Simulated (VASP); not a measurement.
Input of a VASP 6.6.1 run:

INCAR

```
PREC = Accurate
ENCUT = 520
EDIFF = 1E-6
ISMEAR = 0
SIGMA = 0.01
LREAL = Auto
LASPH = T
NELM = 120
ALGO = Normal
ISIF = 2
LWAVE = F
LCHARG = F
GGA = PE
NELECT = 138.0
NBANDS = 94
GGA_COMPAT = F
```

KPOINTS

```
Automatic mesh
0
Gamma
  1 1 1
  0.25 0.25 0.25
```

The input POSCAR:

```
B18HN17
1.0
    7.4650312844      0.0000000000      0.0000000000
   -3.7325156422      6.4649067324      0.0000000000
    0.0000000000      0.0000000000      6.4954828762
B N H
18 17 1
Direct
    0.1094660246      0.2197803892      0.2488080991
    0.2211202671      0.1112546185      0.7490523795
    0.1142981518      0.5560898697      0.2499177814
    0.2211650284      0.4448255815      0.7486823678
    0.1126882275      0.8876126496      0.2497112573
    0.2215711427      0.7782415524      0.7486182333
    0.4322257085      0.1956753536      0.2477186442
    0.5551141216      0.1113051314      0.7490311620
    0.4368692096      0.5622035344      0.2495182748
    0.5548726361      0.4449305447      0.7487023703
    0.4436922901      0.8856802800      0.2493539802
    0.5549770054      0.7786499973      0.7488228226
    0.7803174767      0.2189061134      0.2497244219
    0.8881629980      0.1116568316      0.7486703640
    0.8072782512      0.5687637075      0.2519237368
    0.8885117411      0.4446951838      0.7481477767
    0.7795381892      0.8898684821      0.2505845574
    0.8885779410      0.7787100480      0.7481036198
    0.1108192850      0.2223185336      0.7488467254
    0.2225488847      0.1111885376      0.2482055018
    0.1107981612      0.5556610062      0.7482339697
    0.2233837070      0.4419920296      0.2489909812
    0.1108305615      0.8889876515      0.7485328508
    0.2227760290      0.7770010548      0.2496827557
    0.4441345663      0.2222865222      0.7497003048
    0.5588306550      0.1123520826      0.2487527441
    0.4441561486      0.5556676473      0.7489939266
    0.4441499335      0.8890094520      0.7490818482
    0.5574369337      0.7758036185      0.2501956301
    0.7774848287      0.2223326406      0.7486316798
    0.8894763266      0.1098040075      0.2497992321
    0.7775336188      0.5556928923      0.7473922210
    0.8876486301      0.4404623291      0.2506463460
    0.7774932004      0.8889924713      0.7485608831
    0.8887064477      0.7773657155      0.2512695719
    0.5486602018      0.4471073351      0.2498076173
```

Potentials or basis: VASP PAW PBE potentials, release 64 (B, N, H).

The run is started by

```console
$ cat potpaw_PBE.64/B/POTCAR potpaw_PBE.64/N/POTCAR potpaw_PBE.64/H/POTCAR > POTCAR
$ mpirun -np 1 vasp_std > vasp.out
```

Estimate the largest force.

0.320 eV/Å.

Forces in eV/Å, atoms in the order of the input:
```
B   -0.210  0.145  0.010
B    0.167 -0.093  0.006
B   -0.205 -0.105 -0.001
B    0.190 -0.112  0.012
B    0.153 -0.074  0.002
B    0.192 -0.108  0.005
B    0.050  0.067  0.012
B    0.158 -0.125  0.010
B   -0.089  0.039  0.005
B    0.168 -0.099  0.003
B   -0.015  0.250  0.003
B    0.193 -0.106  0.006
B   -0.186  0.095  0.004
B    0.232 -0.134  0.006
B   -0.057 -0.090 -0.003
B    0.186 -0.076  0.002
B   -0.236  0.122 -0.003
B    0.161 -0.095  0.010
N   -0.188  0.105 -0.004
N   -0.101  0.082  0.000
N   -0.183  0.103  0.005
N    0.242 -0.051  0.000
N   -0.177  0.102 -0.001
N    0.120 -0.073 -0.008
N   -0.169  0.104 -0.011
N   -0.070 -0.250 -0.003
N   -0.185  0.103 -0.009
N   -0.182  0.109 -0.007
N    0.146 -0.171 -0.014
N   -0.191  0.111 -0.001
N    0.276 -0.161 -0.010
N   -0.171  0.092  0.004
N    0.198  0.169 -0.010
N   -0.183  0.111 -0.003
N   -0.122  0.076 -0.015
H    0.086 -0.061 -0.003
```

Caveat: the cell carries a net charge on a neutralising background, which shifts energy and pressure.

The PBE single point behind this (36 atoms in its input) needed 7.9 min of wall time on one MPI rank of Intel Xeon 8481C. The host was shared, so the time is rough.
